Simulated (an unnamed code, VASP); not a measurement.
## One calculation of Bi2Se3, two programs

```
CELL_PARAMETERS angstrom
2.09458 1.16459 10.69886
-2.09458 1.16459 10.69886
0.00000 -2.46699 10.71472
ATOMIC_POSITIONS crystal
Bi 0.39612 0.39612 0.38985
Bi 0.60388 0.60388 0.61015
Se 0.00000 0.00000 0.00000
Se 0.22011 0.22011 0.23158
Se 0.77989 0.77989 0.76842
```

Change from the starting cell: strain along c alone, the other axes held, atoms relaxed: +2.0 %.

Alike in both runs: functional PBE; k mesh 6 × 6 × 6; occupations gaussian, width 0.02 eV; no spin polarisation.

The unnamed code relaxed the structure, and its values are those at the end. VASP's run is a single point on that final structure, the one shown.

|  | VASP | unnamed code |
| --- | --- | --- |
| version | VASP 6.6.1 | unnamed code |
| potentials or method | VASP PAW PBE potentials, release 64 (Bi_d, Se) | scalar-relativistic, plane waves, PAW |
| plane-wave cutoff (eV) | 520 | 420 |
| valence electrons in the cell | 48 | 78 |

The unnamed code gave:

```
gap on the k mesh at the Fermi level (eV) : 0.73
least direct gap on the mesh (eV)         : 0.83
pressure (GPa)                            : -0.1
rms of the force components (eV/Å)        : 0.001
```

Q: What did VASP give for the same quantities?

A: gap on the k mesh at the Fermi level (eV): 0.73; least direct gap on the mesh (eV): 0.83; pressure (GPa): -0.1; rms of the force components (eV/Å): 0.005.

VASP's potentials hold 48 valence electrons a cell and the unnamed code's 78, so a difference there can come from the potentials and not from the codes. The unnamed code's warnings: stress scf threshold loose.

Spin-orbit coupling is off throughout.

Run times:

|  | unnamed code | VASP |
| --- | --- | --- |
| wall time | 111 s | not given |
| run on | 1 thread | 1 core |
| processor | Arm Neoverse V2 | AMD EPYC 9R45 (Zen 5) |
| launch command | `dft run input.yaml --threads 1 --pin off --max-ram 2560MiB --backend cpu --events-out ev --progress --plain --runs-dir out` | `mpirun -np 1 vasp_std > vasp.out` |

Each time is that of a single run on a host shared with other jobs, which can slow it. The unnamed code's time covers its whole relaxation, of 4 steps. The unnamed code was a development build.
